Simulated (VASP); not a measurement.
Rb3Ba, 4 atoms in the cell. The structure is cubic, space group Fm-3m (No. 225). Conventional cell: a = 11.029 Å, b = 11.029 Å, c = 11.029 Å, α = 90.00°, β = 90.00°, γ = 90.00°. 

```yaml
Program: VASP 6.6.1
Task: single point
Functional: PBEsol
Potentials_or_basis: VASP PAW PBE potentials, release 64 (Rb_sv, Ba_sv)
Cutoff: 500 eV
k_mesh: 4 × 4 × 4
Occupations: gaussian, width 0.1 eV
Spin: no spin polarisation
Dipole_correction: no
Further_INCAR_settings: ALGO = Normal; EDIFF = 1e-06; NBANDS = 26
```

Potentials or basis: VASP PAW PBE potentials, release 64 (Rb_sv, Ba_sv).

The run is started by

```console
$ cat potpaw_PBE.64/Rb_sv/POTCAR potpaw_PBE.64/Ba_sv/POTCAR > POTCAR
$ mpirun -np 1 vasp_std > vasp.out
```

Hardware: 1 thread of Intel(R) Xeon(R) Processor (Emerald Rapids) (shared host).

**Question.** Estimate the wall time of this run.

**Answer.** It took 65 s on 1 thread of Intel(R) Xeon(R) Processor (Emerald Rapids), with other jobs on the host, peak memory 0.5 GiB. Counts: scf iterations 12, k points 8.
